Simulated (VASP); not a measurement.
# AlN in VASP: notebook, part 2 of 2

VASP 6.6.1. Earlier steps stand in the parts before.

### Step 4. Single point, PBE

This run uses another cell than the first one.

The input, INCAR:

```
ALGO     = Normal         # electronic algorithm
DIPOL    = 0.5 0.5 0.500
EDIFF    = 1E-6           # SCF threshold, eV
ENCUT    = 520            # plane-wave cutoff, eV
GGA      = PE             # functional
GGA_COMPAT= F            
IDIPOL   = 3            
ISIF     = 2              # what is computed and relaxed
ISMEAR   = 0              # smearing method
LASPH    = T              # aspherical terms in the spheres
LCHARG   = F              # write CHGCAR
LDIPOL   = T            
LREAL    = F              # projectors in reciprocal space
LWAVE    = F              # write WAVECAR
NBANDS   = 11             # bands
NELM     = 120            # most SCF steps
NELMDL   = -8           
PREC     = Accurate       # precision mode
SIGMA    = 0.02           # smearing width, eV
```

The input, KPOINTS:

```
k-points
0
Gamma
  9 9 1
```

The input, POSCAR:

```
AlN
1.0
    3.0820000000      0.0000000000      0.0000000000
   -1.5410000000      2.6690902944      0.0000000000
    0.0000000000      0.0000000000     28.0000000000
Al N
1 1
Direct
    0.3333333333      0.6666666667      0.5101964286
    0.6666666667      0.3333333333      0.4898035714
```

Potentials or basis: VASP PAW PBE potentials, release 64 (Al, N).

Run with:

```bash
$ cat potpaw_PBE.64/Al/POTCAR potpaw_PBE.64/N/POTCAR > POTCAR
$ mpirun -np 1 vasp_std > vasp.out
```

OUTCAR:

```text
EDIFF = 1E-6
   ENCUT = 520
   GGA = PE
   ISIF = 2
   ISMEAR = 0
   LASPH = T
   LREAL = F
   NELM = 120
   NELMDL = -8
   PREC = Accurate

 ion  position               nearest neighbor table
   1  0.333  0.667  0.510-   2 1.87   2 1.87   2 1.87
   2  0.667  0.333  0.490-   1 1.87   1 1.87   1 1.87

  LATTYP: Found a hexagonal cell.
 ALAT       =     3.0820000000
 C/A-ratio  =     9.0850097339

  Lattice vectors:

 A1 = (   3.0820000000,   0.0000000000,   0.0000000000)
 A2 = (  -1.5410000000,   2.6690902944,   0.0000000000)
 A3 = (   0.0000000000,   0.0000000000,  28.0000000000)

Analysis of symmetry for initial positions (statically):
=====================================================================
 Subroutine PRICEL returns:
 Original cell was already a primitive cell.

 Routine SETGRP: Setting up the symmetry group for a
 hexagonal supercell.

 Subroutine GETGRP returns: Found  6 space group operations
 (whereof  6 operations were pure point group operations)
 out of a pool of 24 trial point group operations.

The static configuration has the point symmetry C_3v.

Analysis of symmetry for dynamics (positions and initial velocities):
=====================================================================
 Subroutine PRICEL returns:
 Original cell was already a primitive cell.

 Routine SETGRP: Setting up the symmetry group for a
 hexagonal supercell.

 Subroutine GETGRP returns: Found  6 space group operations
 (whereof  6 operations were pure point group operations)
 out of a pool of 24 trial point group operations.

The dynamic configuration has the point symmetry C_3v.

 Subroutine INISYM returns: Found  6 space group operations
 (whereof  6 operations are pure point group operations),
 and found     1 'primitive' translations

----------------------------------------------------------------------------------------

                                     Primitive cell

  volume of cell :     230.3318

[... 107 lines left out ...]
 Gauss-broadening in eV      SIGMA  =   0.02
  energy-cutoff  :      520.00
  volume of cell :      230.33
 maximum number of plane-waves:      6230
 NGX is ok and might be reduce to    24
   NGX = 11   NGY = 11   NGZ =105

 number of electron       7.9999999 magnetization

 dipolmoment           0.000000      0.000000     -0.155355 electrons x Angstroem

 Free energy of the ion-electron system (eV)
  ---------------------------------------------------
  ext. energy  EPLUGINS =         0.00000000
  ---------------------------------------------------
  free energy    TOTEN  =       -12.92937573 eV

  energy without entropy =      -12.92937573  energy(sigma->0) =      -12.92937573

 E-fermi :  -4.4640     XC(G=0):  -1.5898

 val. band max:       -4.5638651690   @ k =   0.0000   0.0000   0.0000
 cond. band min:      -3.0591792359   @ k =   0.0000   0.0000   0.0000
 fundamental gap:      1.5046859331
 Fermi energy:        -4.4639771492

 k-point     1 :       0.0000    0.0000    0.0000
  band No.  band energies     occupation
      1     -18.1174      2.00000
      2      -7.5722      2.00000
      3      -4.5639      2.00000
      4      -4.5639      2.00000
      5      -3.0592      0.00000
      6      -0.6635      0.00000
      7      -0.1515      0.00000
      8       0.7868      0.00000
      9       1.9076      0.00000
     10       2.5800      0.00000
     11       2.9277      0.00000
[... 141 lines left out ...]
 k-point    12 :       0.3333    0.3333    0.0000
  band No.  band energies     occupation
      1     -16.4808      2.00000
      2      -7.9677      2.00000
      3      -7.7596      2.00000
      4      -4.7173      2.00000
      5      -0.4966      0.00000
      6       1.0145      0.00000
      7       3.3932      0.00000
      8       5.9988      0.00000
      9       6.0060      0.00000
     10       6.4045      0.00000
     11       6.4428      0.00000

------------------------ aborting loop because EDIFF is reached ----------------------------------------

 vacuum level on the upper side and lower side of the slab       (xc-potential included)        -1.686         1.668

  FORCE on cell =-STRESS in cart. coord.  units (eV):
  Direction    XX          YY          ZZ          XY          YZ          ZX
  --------------------------------------------------------------------------------------
  -------------------------------------------------------------------------------------
  Total       -0.0620745     -0.0620745     -1.8953997      0.0000000     -0.0000000      0.0000000
  in kB       -0.4317872     -0.4317872    -13.1843113      0.0000000     -0.0000000      0.0000000
  external PRESSURE =      -4.6826286 kB  Pullay stress =       0.0000000 kB

 VOLUME and BASIS-vectors are now :
 -----------------------------------------------------------------------------
  energy-cutoff  :      520.00
  volume of cell :      230.33
      direct lattice vectors                 reciprocal lattice vectors
     3.082000000  0.000000000  0.000000000     0.324464633  0.187329743  0.000000000
    -1.541000000  2.669090294  0.000000000     0.000000000  0.374659487  0.000000000
     0.000000000  0.000000000 28.000000000     0.000000000  0.000000000  0.035714286

 POSITION                                       TOTAL-FORCE (eV/Angst)
 -----------------------------------------------------------------------------------
     -0.00000      1.77939     14.28550         0.000000     -0.000000     -3.315506
      1.54100      0.88970     13.71450        -0.000000      0.000000      3.315506
 -----------------------------------------------------------------------------------
    total drift:                               -0.000000      0.000000     -0.000124

  FREE ENERGIE OF THE ION-ELECTRON SYSTEM (eV)
  ---------------------------------------------------
  free  energy   TOTEN  =       -12.9293757253 eV

  energy  without entropy=      -12.9293757253  energy(sigma->0) =      -12.92937573

 vacuum level on the upper side and lower side of the slab        -0.655         2.770
```

stdout:

```text
POSCAR found type information on POSCAR AlN
 POSCAR found :  2 types and       2 ions
 scaLAPACK will be used
 LDA part: xc-table for (Slater+PW92), standard interpolation
 POSCAR, INCAR and KPOINTS ok, starting setup
 FFT: planning ... GRIDC
 FFT: planning ... GRID_SOFT
 FFT: planning ... GRID
 WAVECAR not read
 entering main loop
```

Run time: 67 s. Hardware: 1 thread of Intel Xeon Platinum 8375C at 2.90GHz (Ice Lake), shared host; peak memory 0.32 GiB.

Results:

```
Free energy            : -12.9294 eV
Largest force          : 3.316 eV/Å
Band gap on the k mesh : 1.50 eV
```

Forces on the atoms (eV/Å):
```
Al   0.000  0.000 -3.316
N    0.000  0.000  3.316
```

### Step 5. Single point, PBE

This run uses another cell than the first one.

The input, INCAR:

```
SYSTEM = AlN
PREC     = Accurate       ! precision mode
ENCUT    = 520            ! plane-wave cutoff, eV
EDIFF    = 1E-6           ! SCF threshold, eV
ISMEAR   = 0              ! smearing method
SIGMA    = 0.02           ! smearing width, eV
LREAL    = .FALSE.        ! projectors in reciprocal space
LASPH    = .TRUE.         ! aspherical terms in the spheres
NELM     = 120            ! most SCF steps
ALGO     = Normal         ! electronic algorithm
ISIF     = 2              ! what is computed and relaxed
LWAVE    = .FALSE.        ! write WAVECAR
LCHARG   = .FALSE.        ! write CHGCAR
LDIPOL   = .TRUE.       
IDIPOL   = 3            
DIPOL    = 0.5 0.5 0.500
GGA      = PE             ! functional
NBANDS   = 11             ! bands
GGA_COMPAT= .FALSE.      
NELMDL   = -8
```

The input, KPOINTS:

```
regular mesh
0
G
  9 9 1
  0 0 0
```

The input, POSCAR:

```
AlN
1.0
    3.0820000000      0.0000000000      0.0000000000
   -1.5410000000      2.6690902944      0.0000000000
    0.0000000000      0.0000000000     28.0000000000
Al N
1 1
Direct
    0.3333333333      0.6666666667      0.5153035714
    0.6666666667      0.3333333333      0.4846964286
```

Run with:

```bash
$ cat potpaw_PBE.64/Al/POTCAR potpaw_PBE.64/N/POTCAR > POTCAR
$ mpirun -np 1 vasp_std > vasp.out
```

Run time: 74 s. Hardware: 1 thread of Intel Xeon Platinum 8375C at 2.90GHz (Ice Lake), shared host; peak memory 0.33 GiB.

Results (log left out):

```
Free energy            : -11.6976 eV
Largest force          : 5.301 eV/Å
Band gap on the k mesh : 0.08 eV
```

Forces on the atoms (eV/Å):
```
Al   0.000  0.000 -5.301
N    0.000  0.000  5.301
```

Levels at points of the mesh, in eV from the valence-band top:
| k point | band 1 | band 2 | band 3 | band 4 | band 5 | band 6 | band 7 | band 8 |
| --- | --- | --- | --- | --- | --- | --- | --- | --- |
| (0.00, 0.00, 0.00) | -13.87 | -4.47 | 0.00 | 0.00 | 0.08 | 2.75 | 3.30 | 4.26 |

Caveat: semilocal functionals underestimate gaps, and a narrow one can read as zero.

### Step 6. Single point, PBE

This run uses another cell than the first one.

The input, INCAR:

```
SYSTEM = AlN
  ALGO = Normal
  DIPOL = 0.5 0.5 0.500
  EDIFF = 1E-6
  ENCUT = 520
  GGA = PE
  GGA_COMPAT = .FALSE.
  IDIPOL = 3
  ISIF = 2
  ISMEAR = 0
  LASPH = .TRUE.
  LCHARG = .FALSE.
  LDIPOL = .TRUE.
  LREAL = .FALSE.
  LWAVE = .FALSE.
  NBANDS = 11
  NELM = 120
  NELMDL = -8
  PREC = Accurate
  SIGMA = 0.02
```

The input, KPOINTS:

```
k-points
0
G
  9 9 1
  0 0 0
```

The input, POSCAR:

```
AlN
1.0
    3.0820000000      0.0000000000      0.0000000000
   -1.5410000000      2.6690902944      0.0000000000
    0.0000000000      0.0000000000     28.0000000000
Al N
1 1
Direct
    0.3333333333      0.6666666667      0.5025535714
    0.6666666667      0.3333333333      0.4974464286
```

Potentials or basis: VASP PAW PBE potentials, release 64 (Al, N).

Run with:

```bash
$ cat potpaw_PBE.64/Al/POTCAR potpaw_PBE.64/N/POTCAR > POTCAR
$ mpirun -np 1 vasp_std > vasp.out
```

Run time: 71 s. Hardware: 1 thread of Intel Xeon Platinum 8375C at 2.90GHz (Ice Lake), shared host; peak memory 0.33 GiB.

It converged, with:

| Property | Result |
| --- | --- |
| Free energy | -13.7891 eV |
| Largest force | 0.788 eV/Å |
| Band gap on the k mesh | 2.82 eV (least direct gap 3.43 eV) |

Forces on the atoms (eV/Å):
```
Al   0.000  0.000 -0.788
N    0.000  0.000  0.788
```

Levels at points of the mesh, in eV from the valence-band top:
| k point | band 1 | band 2 | band 3 | band 4 | band 5 | band 6 | band 7 | band 8 | band 9 |
| --- | --- | --- | --- | --- | --- | --- | --- | --- | --- |
| (0.00, 0.00, 0.00) | -13.78 | -2.38 | -0.61 | -0.61 | 2.82 | 4.78 | 5.14 | 5.66 | 5.95 |

### Step 7. The runs side by side

```csv
level,cell,gap on the mesh (eV),largest force (eV/Å)
revPBE,"a = 3.032, b = 3.032, c = 28.000 Å, angles 90.0, 90.0, 120.0°, 2 atoms, atomic positions A",0.68,4.06
PBE,"a = 3.082, b = 3.082, c = 28.000 Å, angles 90.0, 90.0, 120.0°, 2 atoms, atomic positions B",2.40,1.58
PBE,"a = 3.082, b = 3.082, c = 28.000 Å, angles 90.0, 90.0, 120.0°, 2 atoms, atomic positions C",1.50,3.32
PBE,"a = 3.082, b = 3.082, c = 28.000 Å, angles 90.0, 90.0, 120.0°, 2 atoms, atomic positions D",0.08,5.30
PBE,"a = 3.082, b = 3.082, c = 28.000 Å, angles 90.0, 90.0, 120.0°, 2 atoms, atomic positions E",2.82,0.79
```

Alike in all rows: task single point; potentials or basis VASP PAW PBE potentials, release 64 (Al, N); no spin polarisation; k mesh 9 × 9 × 1; cutoff (eV) 520; smearing gaussian 0.02 eV.

Caveats: semilocal functionals underestimate gaps, and a narrow one can read as zero (at least some runs); the PAW data sets were made with another functional, which shifts forces and pressure a little (at least some runs).

Absolute energies hang on the potentials; compare differences alone.
